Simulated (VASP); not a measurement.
# CoO (Fm-3m) in VASP: a series of runs

The runs below take CoO through single point, with PBE.

Everything below comes from runs of VASP 6.6.1. Logs are shortened: lines on timing, memory, paths and dates and some standing lists are left out, and cuts for length are marked.

## (1) The cell of the first run

Symmetry: Fm-3m, No. 225, cubic system. Conventional cell: a = 4.102 Å, b = 4.102 Å, c = 4.102 Å, α = 90.00°, β = 90.00°, γ = 90.00°. Co (site symmetry m-3m) has 6 O at 2.05 Å within 2.7 Å. O (site symmetry m-3m) has 6 Co at 2.05 Å within 2.7 Å.

## (2) Single point, PBE

INCAR

```
SYSTEM = CoO
ALGO = Normal
EDIFF = 1E-6
ENCUT = 520
GGA = PE
ISIF = 2
ISMEAR = 0
LASPH = .True.
LCHARG = .True.
LELF = .True.
LREAL = .False.
LVHAR = .True.
LWAVE = .False.
NBANDS = 14
NELM = 80
PREC = Accurate
SIGMA = 0.05
```

KPOINTS

```
k-points
0
Gamma
  14 14 14
  0 0 0
```

POSCAR

```
CoO
1.0
    0.0000000000      2.0508950807      2.0508950807
    2.0508950807      0.0000000000      2.0508950807
    2.0508950807      2.0508950807      0.0000000000
Co O
1 1
Direct
    0.0000000000      0.0000000000      0.0000000000
    0.5000000000      0.5000000000      0.5000000000
```

Potentials or basis: VASP PAW PBE potentials, release 64 (Co, O).

Command:

```console
> cat potpaw_PBE.64/Co/POTCAR potpaw_PBE.64/O/POTCAR > POTCAR
> mpirun -np 1 vasp_std > vasp.out
```

OUTCAR:

```text
SYSTEM = CoO
   EDIFF = 1E-6
   ENCUT = 520
   GGA = PE
   ISIF = 2
   ISMEAR = 0
   LASPH = .True.
   LREAL = .False.
   NELM = 80
   PREC = Accurate

 ion  position               nearest neighbor table
   1  0.000  0.000  0.000-   2 2.05   2 2.05   2 2.05   2 2.05   2 2.05   2 2.05
   2  0.500  0.500  0.500-   1 2.05   1 2.05   1 2.05   1 2.05   1 2.05   1 2.05

  LATTYP: Found a face centered cubic cell.
 ALAT       =     4.1017901614

  Lattice vectors:

 A1 = (   0.0000000000,   2.0508950807,   2.0508950807)
 A2 = (   2.0508950807,   0.0000000000,   2.0508950807)
 A3 = (   2.0508950807,   2.0508950807,   0.0000000000)

Analysis of symmetry for initial positions (statically):
=====================================================================
 Subroutine PRICEL returns:
 Original cell was already a primitive cell.

 Routine SETGRP: Setting up the symmetry group for a
 face centered cubic supercell.

 Subroutine GETGRP returns: Found 48 space group operations
 (whereof 48 operations were pure point group operations)
 out of a pool of 48 trial point group operations.

The static configuration has the point symmetry O_h .

Analysis of symmetry for dynamics (positions and initial velocities):
=====================================================================
 Subroutine PRICEL returns:
 Original cell was already a primitive cell.

 Routine SETGRP: Setting up the symmetry group for a
 face centered cubic supercell.

 Subroutine GETGRP returns: Found 48 space group operations
 (whereof 48 operations were pure point group operations)
 out of a pool of 48 trial point group operations.

The dynamic configuration has the point symmetry O_h .

 Subroutine INISYM returns: Found 48 space group operations
 (whereof 48 operations are pure point group operations),
 and found     1 'primitive' translations

----------------------------------------------------------------------------------------

                                     Primitive cell

  volume of cell :      17.2528

  direct lattice vectors                    reciprocal lattice vectors
     0.000000000  2.050895081  2.050895081    -0.243795992  0.243795992  0.243795992
     2.050895081  0.000000000  2.050895081     0.243795992 -0.243795992  0.243795992
     2.050895081  2.050895081  0.000000000     0.243795992  0.243795992 -0.243795992

  length of vectors
     2.900403638  2.900403638  2.900403638     0.422267044  0.422267044  0.422267044

  position of ions in fractional coordinates (direct lattice)
     0.000000000  0.000000000  0.000000000
     0.500000000  0.500000000  0.500000000

  ion indices of the primitive-cell ions
   primitive index   ion index
                 1           1
                 2           2

----------------------------------------------------------------------------------------

 KPOINTS: k-points

Automatic generation of k-mesh.
 Grid dimensions read from file:
 generate k-points for:   14   14   14

 Generating k-lattice:

  Cartesian coordinates                     Fractional coordinates (reciprocal lattice)
    -0.017413999  0.017413999  0.017413999     0.071428571  0.000000000  0.000000000
     0.017413999 -0.017413999  0.017413999     0.000000000  0.071428571  0.000000000
     0.017413999  0.017413999 -0.017413999     0.000000000  0.000000000  0.071428571

  Length of vectors
     0.030161932  0.030161932  0.030161932

  Shift w.r.t. Gamma in fractional coordinates (k-lattice)
     0.000000000  0.000000000  0.000000000

 Subroutine IBZKPT returns following result:
 ===========================================

 Found    104 irreducible k-points:

 Following reciprocal coordinates:
            Coordinates               Weight
  0.000000  0.000000  0.000000      1.000000
  0.071429  0.000000  0.000000      8.000000
  0.142857  0.000000  0.000000      8.000000
  0.214286  0.000000  0.000000      8.000000
  0.285714  0.000000  0.000000      8.000000
  0.357143  0.000000  0.000000      8.000000
[... 16 lines left out ...]
  0.214286  0.142857  0.000000     24.000000
  0.285714  0.142857  0.000000     24.000000
 [... further k-points ...]
   k-points           NKPTS =    104   k-points in BZ     NKDIM =    104   number of bands    NBANDS=     14
   number of dos      NEDOS =    301   number of ions     NIONS =      2
   total plane-waves  NPLWV =  13824
   dimension x,y,z NGX =    24 NGY =   24 NGZ =   24
   dimension x,y,z NGXF=    48 NGYF=   48 NGZF=   48
   ions per type =               1   1
   NGX,Y,Z   is equivalent  to a cutoff of  13.76, 13.76, 13.76 a.u.
   NGXF,Y,Z  is equivalent  to a cutoff of  27.51, 27.51, 27.51 a.u.
 SYSTEM =  CoO
   PREC   = accura    normal or accurate (medium, high low for compatibility)
   ISTART =      0    job   : 0-new  1-cont  2-samecut
   ICHARG =      2    charge: 1-file 2-atom 10-const
   ISPIN  =      1    spin polarized calculation?
   LNONCOLLINEAR =      F non collinear calculations
   LSORBIT =      F    spin-orbit coupling
   LASPH  =      T    aspherical Exc in radial PAW
   ENCUT  =  520.0 eV  38.22 Ry    6.18 a.u.   5.39  5.39  5.39*2*pi/ulx,y,z
   NELM   =     80;   NELMIN=  2; NELMDL= -5     # of ELM steps
   EDIFF  = 0.1E-05   stopping-criterion for ELM
   LREAL  =      F    real-space projection
   EDIFFG = 0.1E-04   stopping-criterion for IOM
   NSW    =      0    number of steps for IOM
   IBRION =     -1    ionic relax: 0-MD 1-quasi-New 2-CG
   NFREE  =      0    steps in history (QN), initial steepest desc. (CG)
   ISIF   =      2    stress and relaxation
   ISYM   =      2    0-nonsym 1-usesym 2-fastsym
   POTIM  = 0.5000    time-step for ionic-motion
   TEBEG  =    0.0;   TEEND  =   0.0 temperature during run
   PSTRESS=    0.0 pullay stress
   NELECT =      15.0000    total number of electrons
   NUPDOWN=      -1.0000    fix difference up-down
   EMIN   =  10.00;   EMAX   =-10.00  energy-range for DOS
   EFERMI =   0.00;   METHOD = LEGACY
   ISMEAR =     0;   SIGMA  =   0.05  broadening in eV -4-tet -1-fermi 0-gaus
   EFERMI_NEDOS =   21; number of points for ismear=-14 and -15
   IALGO  =     38    algorithm
   IMIX   =      4    mixing-type and parameters
     AMIX     =   0.40;   BMIX     =  1.00
     AMIX_MAG =   1.60;   BMIX_MAG =  1.00
  volume/ion in A,a.u.               =       8.63        58.21
  Fermi-wavevector in a.u.,A,eV,Ry     =   1.562494  2.952686 33.217111  2.441389
  Thomas-Fermi vector in A             =   2.665405
   LORBIT       =      0    0 simple, 1 ext, 2 COOP (PROOUT), +10 PAW based schemes
   GGA     = PE    functional components
   LHFCALC =     F    Hartree Fock is set to
   AEXX    =    0.0000 exact exchange contribution
   IVDW    =     0    specifies the selected vdW correction
   LEPSILON=     F    determine dielectric tensor
   LRPA    =     F    only Hartree local field effects (RPA)
 non-spin polarized calculation
 Gauss-broadening in eV      SIGMA  =   0.05
  energy-cutoff  :      520.00
  volume of cell :       17.25
 maximum number of plane-waves:       487
 NGX is ok and might be reduce to    24
   NGX = 11   NGY = 11   NGZ = 11

 number of electron      15.0000002 magnetization

 Free energy of the ion-electron system (eV)
  ---------------------------------------------------
  ext. energy  EPLUGINS =         0.00000000
  ---------------------------------------------------
  free energy    TOTEN  =       -12.71824231 eV

  energy without entropy =      -12.71567128  energy(sigma->0) =      -12.71695679

 E-fermi :   9.4625     XC(G=0): -13.0844

 val. band max:        9.4571405370   @ k =  -0.2857   0.2857   0.0000
 cond. band min:       9.4643743590   @ k =  -0.4286   0.4286   0.0000
 fundamental gap:      0.0072338220
 Fermi energy:         9.4625433600

 k-point     1 :       0.0000    0.0000    0.0000
  band No.  band energies     occupation
      1     -11.9668      2.00000
      2       5.6158      2.00000
      3       5.6158      2.00000
      4       5.6158      2.00000
      5       7.7320      2.00000
      6       7.7320      2.00000
      7       7.7320      2.00000
      8       8.1952      2.00000
      9       8.1953      2.00000
     10      11.3590      0.00000
     11      26.8100      0.00000
     12      28.9927      0.00000
     13      28.9927      0.00000
     14      28.9927      0.00000

 k-point     2 :       0.0714    0.0000    0.0000
  band No.  band energies     occupation
      1     -11.9046      2.00000
      2       5.1861      2.00000
      3       5.3885      2.00000
      4       5.3885      2.00000
      5       7.7990      2.00000
      6       7.7990      2.00000
      7       7.8453      2.00000
      8       8.4351      2.00000
      9       8.4352      2.00000
     10      11.6985      0.00000
     11      25.9437      0.00000
     12      28.8560      0.00000
     13      28.8560      0.00000
     14      29.4702      0.00000

 k-point     3 :       0.1429    0.0000    0.0000
  band No.  band energies     occupation
      1     -11.7247      2.00000
      2       4.2271      2.00000
      3       4.8987      2.00000
      4       4.8987      2.00000
      5       7.9501      2.00000
      6       7.9501      2.00000
      7       8.0472      2.00000
      8       9.0006      2.00000
      9       9.0007      2.00000
     10      12.5249      0.00000
     11      24.3768      0.00000
     12      28.2752      0.00000
     13      28.2752      0.00000
     14      30.0735      0.00000

 k-point     4 :       0.2143    0.0000    0.0000
  band No.  band energies     occupation
      1     -11.4513      2.00000
      2       3.1224      2.00000
      3       4.3723      2.00000
      4       4.3723      2.00000
      5       8.1571      2.00000
      6       8.1571      2.00000
      7       8.2733      2.00000
      8       9.6593      0.00000
      9       9.6594      0.00000
     10      13.5035      0.00000
     11      22.7893      0.00000
     12      27.2048      0.00000
     13      27.2048      0.00000
     14      30.5503      0.00000

 k-point     5 :       0.2857    0.0000    0.0000
  band No.  band energies     occupation
      1     -11.1252      2.00000
      2       2.0720      2.00000
      3       3.9100      2.00000
      4       3.9100      2.00000
      5       8.3912      2.00000
      6       8.3912      2.00000
      7       8.5382      2.00000
      8      10.2828      0.00000
      9      10.2829      0.00000
     10      14.3602      0.00000
     11      21.4576      0.00000
[... 276 lines left out ...]
 k-point    22 :       0.1429    0.1429    0.0000
  band No.  band energies     occupation
      1     -11.6554      2.00000
      2       3.6831      2.00000
      3       5.0992      2.00000
      4       5.0992      2.00000
      5       7.4742      2.00000
      6       8.2899      2.00000
      7       8.3776      2.00000
      8       8.3776      2.00000
      9       9.1764      2.00000
     10      13.0899      0.00000
     11      24.6969      0.00000
     12      27.5588      0.00000
     13      27.5588      0.00000
     14      28.0148      0.00000

 k-point    23 :       0.2143    0.1429    0.0000
  band No.  band energies     occupation
      1     -11.4657      2.00000
      2       3.0567      2.00000
      3       4.7177      2.00000
      4       4.8084      2.00000
      5       7.4671      2.00000
      6       8.3589      2.00000
      7       8.5809      2.00000
      8       8.7553      2.00000
      9       9.5212      0.09688
     10      13.9145      0.00000
     11      23.7692      0.00000
     12      26.0944      0.00000
     13      27.0617      0.00000
     14      28.0315      0.00000

 k-point    24 :       0.2857    0.1429    0.0000
  band No.  band energies     occupation
      1     -11.2041      2.00000
      2       2.3929      2.00000
      3       4.1362      2.00000
      4       4.3953      2.00000
      5       7.6249      2.00000
      6       8.5403      2.00000
      7       8.7645      2.00000
      8       9.2452      2.00000
      9      10.0108      0.00000
     10      14.7789      0.00000
     11      22.4308      0.00000
     12      24.7639      0.00000
     13      26.4192      0.00000
     14      28.8403      0.00000

 [... further k-points ...]
[... 5 lines left out ...]
  --------------------------------------------------------------------------------------
  -------------------------------------------------------------------------------------
  Total        0.0127428      0.0127428      0.0127428      0.0000000      0.0000000     -0.0000000
  in kB        1.1833518      1.1833518      1.1833518      0.0000000      0.0000000     -0.0000000
  external PRESSURE =       1.1833518 kB  Pullay stress =       0.0000000 kB

 VOLUME and BASIS-vectors are now :
 -----------------------------------------------------------------------------
  energy-cutoff  :      520.00
  volume of cell :       17.25
      direct lattice vectors                 reciprocal lattice vectors
     0.000000000  2.050895081  2.050895081    -0.243795992  0.243795992  0.243795992
     2.050895081  0.000000000  2.050895081     0.243795992 -0.243795992  0.243795992
     2.050895081  2.050895081  0.000000000     0.243795992  0.243795992 -0.243795992

 POSITION                                       TOTAL-FORCE (eV/Angst)
 -----------------------------------------------------------------------------------
      0.00000      0.00000      0.00000        -0.000000      0.000000      0.000000
      2.05090      2.05090      2.05090         0.000000     -0.000000     -0.000000
 -----------------------------------------------------------------------------------
    total drift:                                0.000000     -0.000000     -0.000000

  FREE ENERGIE OF THE ION-ELECTRON SYSTEM (eV)
  ---------------------------------------------------
  free  energy   TOTEN  =       -12.7182423082 eV

  energy  without entropy=      -12.7156712802  energy(sigma->0) =      -12.71695679
```

It took 21 s on 1 thread of Intel Xeon 6975P-C, shared host; peak memory 0.16 GiB.

What came out:

- Free energy: -12.7182 eV
- Pressure: 0.1 GPa

Caveat: an odd number of electrons without spin polarisation forces a metal; a magnetic or distorted state may lie lower; the run has no spin polarisation; semilocal functionals often make such compounds metallic where correlation or magnetic order opens a gap, which also shifts bond lengths. With open d or f shells a metallic result of PBE can be an artefact of self-interaction; +U or a hybrid may open a gap.

## (3) Single point, PBE (volume scaled by 1.020)

INCAR

```
SYSTEM = CoO
PREC = Accurate
ENCUT = 520
EDIFF = 1E-7
ISMEAR = 0
SIGMA = 0.05
LREAL = .False.
LASPH = .True.
NELM = 60
ALGO = Normal
ISIF = 2
LWAVE = .False.
LCHARG = .False.
GGA = PE
NBANDS = 14
```

KPOINTS

```
regular mesh
0
Gamma
  14 14 14
  0 0 0
```

POSCAR

```
CoO
1.0
    0.0000000000      2.0644775632      2.0644775632
    2.0644775632      0.0000000000      2.0644775632
    2.0644775632      2.0644775632      0.0000000000
Co O
1 1
Direct
    0.0000000000      0.0000000000      0.0000000000
    0.5000000000      0.5000000000      0.5000000000
```

Potentials or basis: VASP PAW PBE potentials, release 64 (Co, O).

Command:

```console
> cat potpaw_PBE.64/Co/POTCAR potpaw_PBE.64/O/POTCAR > POTCAR
> mpirun -np 1 vasp_std > vasp.out
```

Run time: 25 s. Hardware: 1 thread of Intel Xeon 6975P-C, shared host; peak memory 0.16 GiB.

It converged, with:

```yaml
Free_energy: -12.7141 eV
Pressure: -4.2 GPa
```

Levels at points of the mesh, in eV from the Fermi level:
```tsv
k point	band 5	band 6	band 7	band 8	band 9	band 10	band 11	band 12
(0.00, 0.00, 0.00)	-1.66	-1.66	-1.66	-1.21	-1.21	1.79	17.30	19.38
(0.50, 0.00, 0.00)	-0.61	-0.61	-0.28	1.75	1.75	5.52	10.49	14.52
(0.50, 0.50, 0.00)	-2.91	-0.72	-0.27	-0.27	-0.09	7.14	10.47	12.79
```

Caveat: an odd number of electrons without spin polarisation forces a metal; a magnetic or distorted state may lie lower; the run has no spin polarisation; semilocal functionals often make such compounds metallic where correlation or magnetic order opens a gap, which also shifts bond lengths.

## (4) Single point, PBE (volume scaled by 1.040)

INCAR

```
PREC = Accurate
ENCUT = 520
EDIFF = 1E-6
ISMEAR = 0
SIGMA = 0.05
LREAL = F
LASPH = T
NELM = 80
ALGO = Normal
ISIF = 2
LWAVE = F
LCHARG = F
GGA = PE
NBANDS = 14
```

KPOINTS

```
Automatic mesh
0
Gamma
  14 14 14
```

POSCAR

```
CoO
1.0
    0.0000000000      2.0778836373      2.0778836373
    2.0778836373      0.0000000000      2.0778836373
    2.0778836373      2.0778836373      0.0000000000
Co O
1 1
Direct
    0.0000000000      0.0000000000      0.0000000000
    0.5000000000      0.5000000000      0.5000000000
```

Command:

```console
> cat potpaw_PBE.64/Co/POTCAR potpaw_PBE.64/O/POTCAR > POTCAR
> mpirun -np 1 vasp_std > vasp.out
```

It used 13 s of CPU time on 1 thread of Intel Xeon 6975P-C (shared host).

The run converged. Its results:

```yaml
Free_energy: -12.7013 eV
Pressure: -7.9 GPa
```

Levels at points of the mesh, in eV from the Fermi level:
| k point | band 4 | band 5 | band 6 | band 7 | band 8 | band 9 | band 10 | band 11 | band 12 | band 13 |
| --- | --- | --- | --- | --- | --- | --- | --- | --- | --- | --- |
| (0.00, 0.00, 0.00) | -3.66 | -1.59 | -1.59 | -1.59 | -1.16 | -1.16 | 1.69 | 17.26 | 19.23 | 19.23 |
| (0.50, 0.00, 0.00) | -5.88 | -0.58 | -0.58 | -0.26 | 1.71 | 1.71 | 5.49 | 10.31 | 14.40 | 14.40 |
| (0.50, 0.50, 0.00) | -4.89 | -2.79 | -0.69 | -0.25 | -0.25 | -0.10 | 7.01 | 10.36 | 12.70 | 16.96 |

Caveat: an odd number of electrons without spin polarisation forces a metal; a magnetic or distorted state may lie lower; the run has no spin polarisation; semilocal functionals often make such compounds metallic where correlation or magnetic order opens a gap, which also shifts bond lengths.

## (5) Summary

```tsv
cell	gap on the mesh (eV)	pressure (GPa)
a = 2.900 Å, angles 60.0°, 2 atoms	none	0.1
a = 2.920 Å, angles 60.0°, 2 atoms	none	-4.2
a = 2.939 Å, angles 60.0°, 2 atoms	none	-7.9
```

Alike in all rows: task single point; level PBE; potentials or basis VASP PAW PBE potentials, release 64 (Co, O); no spin polarisation; k mesh 14 × 14 × 14; cutoff (eV) 520; smearing gaussian 0.05 eV.

Caveats: an odd number of electrons without spin polarisation forces a metal; a magnetic or distorted state may lie lower; the run has no spin polarisation; semilocal functionals often make such compounds metallic where correlation or magnetic order opens a gap, which also shifts bond lengths.

Absolute energies hang on the potentials; compare differences alone.
